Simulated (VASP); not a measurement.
HfSc:

```xyz
2
Lattice="3.2401 0.0000 0.0000 -1.6201 2.8060 0.0000 0.0000 0.0000 5.1041" Properties=species:S:1:pos:R:3 pbc="T T T"
Hf    1.6201    0.9353    2.5521
Sc    0.0000    1.8707    0.0000
```

Base run:

- Program: VASP 6.6.1
- Functional: LDA
- Potentials or basis: VASP PAW LDA potentials, release 64 (Hf_pv, Sc_sv)
- Cutoff: 520 eV
- k mesh: 10 × 10 × 6
- Occupations: fermi-dirac, width 0.03 eV
- Spin: collinear spin
- Starting moments: [0.4, 0.4] μB
- Fixed moment: 0.8 μB

Its results: pressure -6.2 GPa; site moments Hf +0.25; Sc +0.25 μB.

**Question.** The run is repeated on the same cell with these changes: fixed moment from 0.8 μB to 1.8 μB; moments at the start from [0.4, 0.4] to [0.9, 0.9]. What comes out?

**Answer.** Pressure -5.0 GPa; site moments Hf +0.66; Sc +0.50 μB.

Caveats: the cell stands under tension; the total moment is fixed, so each spin has its own Fermi level and the state may be an excited one.

Of two timed runs behind this (LDA single point; inputs of 2 atoms), the shorter needed 77 s of wall time and the longer 81 s, on one MPI rank of AMD EPYC 7R13 (Zen 3). Launch command: `mpirun -np 1 vasp_std > vasp.out`. The hosts were shared with other jobs, which can slow a run.
